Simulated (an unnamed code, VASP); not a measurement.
# ScAl in VASP and in the unnamed code

```xyz
2
Lattice="3.4037 0.0000 0.0000 0.0000 3.4037 0.0000 0.0000 0.0000 3.4037" Properties=species:S:1:pos:R:3 pbc="T T T"
Sc    1.7019    1.7019    1.7019
Al    0.0000    0.0000    0.0000
```

Change from the starting cell: volume scaled by 1.03, PAW files.

Alike in both runs: task electric field gradients; functional LDA; k mesh 10 × 10 × 10; occupations fermi-dirac, width 0.05 eV; no spin polarisation.

|  | VASP | unnamed code |
| --- | --- | --- |
| version | VASP 6.6.1 | unnamed code |
| potentials or method | VASP PAW LDA potentials, release 64 (Sc_sv, Al) | PAW with the unnamed code's default frozen-core files, scalar-relativistic |
| plane-wave cutoff (eV) | 520 | 420 |
| valence electrons in the cell | 14 | 14 |

The unnamed code gave:

- pressure (GPa): -6.3

Problem. What did VASP give for the same quantities?

Solution. Pressure (GPa): -6.1.

LDA's correlation is that of Perdew and Zunger in VASP and of Perdew and Wang (1992) in the unnamed code.
